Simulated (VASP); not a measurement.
## Ti: single point with PBE

The system is Ti.

```
Ti
1.0
    -1.67519    1.67519    1.67519
     1.67519   -1.67519    1.67519
     1.67519    1.67519   -1.67519
Ti
1
Cartesian
  0.0000 0.0000 0.0000
```

This isn't the form of Ti at room conditions, which is hcp.

```yaml
Program: VASP 6.6.1
Task: single point
Functional: PBE
Potentials_or_basis: VASP PAW PBE potentials, release 64 (Ti_sv)
Cutoff: 520 eV
k_mesh: 22 × 22 × 22
Occupations: gaussian, width 0.15 eV
Spin: collinear spin
Starting_moments: "[0.7] μB"
Fixed_moment: 0.7 μB
Dipole_correction: no
Further_INCAR_settings: ALGO = Normal; EDIFF = 1e-06; NBANDS = 16
```

The pressure is -7.0 GPa and the net moment is 0.70 μB per cell. The site moments are Ti +0.48 μB and the valence electrons inside the program's atomic spheres are Ti 10.18.

Run time: 94 s on 1 thread of AMD EPYC 9R45 96-Core Processor (Zen 5), with other jobs on the host, peak memory 0.23 GiB.

Caveat: the cell stands under tension; the total moment is fixed, so each spin has its own Fermi level and the state may be an excited one.
